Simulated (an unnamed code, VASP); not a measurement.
One calculation of Zn3SnO3, two programs

```
CELL_PARAMETERS angstrom
3.36976 0.00000 0.00000
-1.68488 2.91830 0.00000
0.00000 0.00000 11.07914
ATOMIC_POSITIONS crystal
Zn 0.66667 0.33333 0.78712
Zn 0.33333 0.66667 0.00000
Zn 0.66667 0.33333 0.21288
Sn 0.00000 0.00000 0.50000
O 0.33333 0.66667 0.78587
O 0.66667 0.33333 0.00000
O 0.33333 0.66667 0.21413
```

Alike in both runs: functional PBE; k mesh 12 × 12 × 4; occupations gaussian, width 0.1 eV; no spin polarisation.

The unnamed code relaxed the structure, and its values are those at the end. VASP's run is a single point on that final structure, the one shown.

|  | VASP | unnamed code |
| --- | --- | --- |
| version | VASP 6.6.1 | unnamed code |
| potentials or method | VASP PAW PBE potentials, release 64 (Zn, Sn_d, O) | scalar-relativistic, plane waves, PAW |
| plane-wave cutoff (eV) | 520 | 420 |
| valence electrons in the cell | 68 | 68 |

|  | VASP | unnamed code | unnamed code less VASP |
| --- | --- | --- | --- |
| gap on the k mesh at the Fermi level (eV) | none | none | - |
| pressure (GPa) | 0.6 | 0.0 | -0.63 |
| rms of the force components (eV/Å) | 0.007 | 0.000 | -0.0070 |

A gap of «none» marks a metal or a gap that the smearing closes.

How long it took:

|  | unnamed code | VASP |
| --- | --- | --- |
| wall time | 66 s | not given |
| run on | 3 threads | 1 core |
| processor | Intel Xeon at 2.5 GHz (Skylake/Cascade Lake) | AMD EPYC 9R45 (Zen 5) |
| launch command | `dft run input.yaml --threads 3 --pin off --max-ram 7680MiB --backend cpu --events-out ev --progress --plain --runs-dir out` | `mpirun -np 1 vasp_std > vasp.out` |

Each run was timed once on a host shared with other jobs, which can slow it. The unnamed code's time covers its whole relaxation, of 4 steps. The unnamed code was a development build. These times show the scale of the cost.
